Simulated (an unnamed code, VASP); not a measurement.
## Two plane-wave programs on KNbO2

```xyz
4
Lattice="-2.1442 2.2975 3.5595 2.1442 -2.2975 3.5595 2.1442 2.2975 -3.5595" Properties=species:S:1:pos:R:3 pbc="T T T"
K     0.0000    0.0000    3.5595
Nb    0.0000    0.0000    0.0000
O     0.0000    1.5911    0.0000
O     0.0000    3.0039    0.0000
```

Alike in both runs: task relaxation of cell and atoms; functional PBE; k mesh 6 × 6 × 6; occupations gaussian, width 0.1 eV; collinear spin.

```csv
,VASP,unnamed code
version,VASP 6.6.1,unnamed code
potentials or method,"VASP PAW PBE potentials, release 64 (K_sv, Nb_sv, O)","scalar-relativistic, plane waves, PAW"
plane-wave cutoff (eV),600,420
valence electrons in the cell,34,34
```

|  | VASP | unnamed code | unnamed code less VASP |
| --- | --- | --- | --- |
| gap on the k mesh at the Fermi level, each at its own relaxed structure (eV) | none | none | - |
| net moment per atom (μB) | 0.41 | 0.25 | -0.155 |
| size of the moment on the site where the two differ most (μB) | 1.02 | 0.30 | -0.717 |
| relaxed volume (Å³/atom) | 25.21 | 29.31 | +4.103 |
| relaxed length of the cell vector where the two differ most in proportion (Å) | 5.517 | 6.230 | +0.7133 |

The net moments are unlike, so the other rows may belong to different states. Site moments also hang on the region over which each program counts them. A gap of «none» marks a metal or a gap that the smearing closes. The unnamed code's warnings: cell relax basis refresh, no starting moments.

Noted on VASP's run: the volume moved by over 15 %.

How long it took:

|  | VASP | unnamed code |
| --- | --- | --- |
| wall time | not given | 240 s |
| run on | 1 core | 1 thread |
| processor | Intel Xeon 6975P-C (Granite Rapids) | Intel Xeon 6975P-C (Granite Rapids) |
| launch command | `mpirun -np 1 vasp_std > vasp.out` | `dft run input.yaml --threads 1 --pin off --max-ram 2560MiB --backend cpu --events-out ev --progress --plain --runs-dir out` |

Each time is that of a single run on a shared host, so it is rough. The unnamed code's time covers its whole relaxation, of 31 steps. The unnamed code was a development build. These times show the scale of the cost.
